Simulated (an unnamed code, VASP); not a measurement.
**Sn in VASP and in the unnamed code**

Contents of POSCAR:

```
Sn
1.0
   -1.7967215098      1.7967215098      1.8440036548
    1.7967215098     -1.7967215098      1.8440036548
    1.7967215098      1.7967215098     -1.8440036548
Sn
1
Direct
    0.0000000000      0.0000000000      0.0000000000
```

File INCAR.step1:

```
SYSTEM = Sn
PREC = Accurate
ENCUT = 550
ISMEAR = 0
SIGMA = 0.15
LREAL = .False.
LASPH = .True.
NELM = 120
NBANDS = 13
GGA = PE
ALGO = Normal
EDIFF = 1E-5
LWAVE = .True.
LCHARG = .False.
GGA_COMPAT = .False.
```

Contents of INCAR.step2:

```
SYSTEM = Sn
PREC = Accurate
ENCUT = 550
EDIFF = 1E-6
ISMEAR = 0
SIGMA = 0.15
LREAL = .False.
LASPH = .True.
NELM = 120
ALGO = Normal
ISIF = 2
LWAVE = .False.
LCHARG = .False.
METAGGA = R2SCAN
LMIXTAU = .True.
NBANDS = 13
ISTART = 1
GGA_COMPAT = .False.
```

The input KPOINTS:

```
Automatic mesh
0
Gamma
  22 22 22
  0 0 0
```

Input for the unnamed code:

```yaml
crystal:
  lattice:
    - [-1.7967215098, 1.7967215098, 1.8440036548]
    - [1.7967215098, -1.7967215098, 1.8440036548]
    - [1.7967215098, 1.7967215098, -1.8440036548]
  atoms:
    - { symbol: Sn, position: [0.0, 0.0, 0.0] }
basis:
  ecutwfc: 500
kpoints:
  mp_grid: { grid: [22, 22, 22] }
hamiltonian:
  xc: r2scan
scf:
  occupations: { method: gaussian, width: 0.15 }
output:
  forces: true
  stress: true
  eigenvalues: true
  write_density: true
  write_potential: true
  elf: true
  volumetric_format: npy
```

Change from the starting cell: strain -0.050 along x and y, -0.025 along z, atoms carried along.

Alike in both runs: task single point; functional r2SCAN; k mesh 22 × 22 × 22; occupations gaussian, width 0.15 eV; no spin polarisation.

```csv
,VASP,unnamed code
version,VASP 6.6.1,unnamed code
potentials or method,"VASP PAW PBE potentials, release 64 (Sn_d)","scalar-relativistic, plane waves, PAW"
plane-wave cutoff (eV),550,500
valence electrons in the cell,14,14
```

```csv
,VASP,unnamed code,unnamed code less VASP
gap on the k mesh at the Fermi level (eV),none,none,-
pressure (GPa),8.7,8.6,-0.07
"traceless stress, the component that is largest in VASP (GPa)",-0.05,-0.05,+0.004
```

VASP's potentials were made for PBE, not for r2SCAN. A gap of «none» marks a metal or a gap that the smearing closes. With one functional, cell and mesh, what is left measures potentials, basis and numerics.

Run times:

|  | VASP | unnamed code |
| --- | --- | --- |
| wall time | not given | 16 s |
| run on | 1 core | 2 threads |
| processor | virtual AMD Turin | Intel Xeon Platinum 8375C (Ice Lake) |
| launch command | `mpirun -np 1 vasp_std > vasp.out` | `dft run input.yaml --threads 2 --pin off --max-ram 5120MiB --backend cpu --events-out ev --progress --plain --runs-dir out` |

Each time is that of a single run on a host shared with other jobs, which can slow it. A run may also have computed things that aren't shown. The unnamed code was a development build.
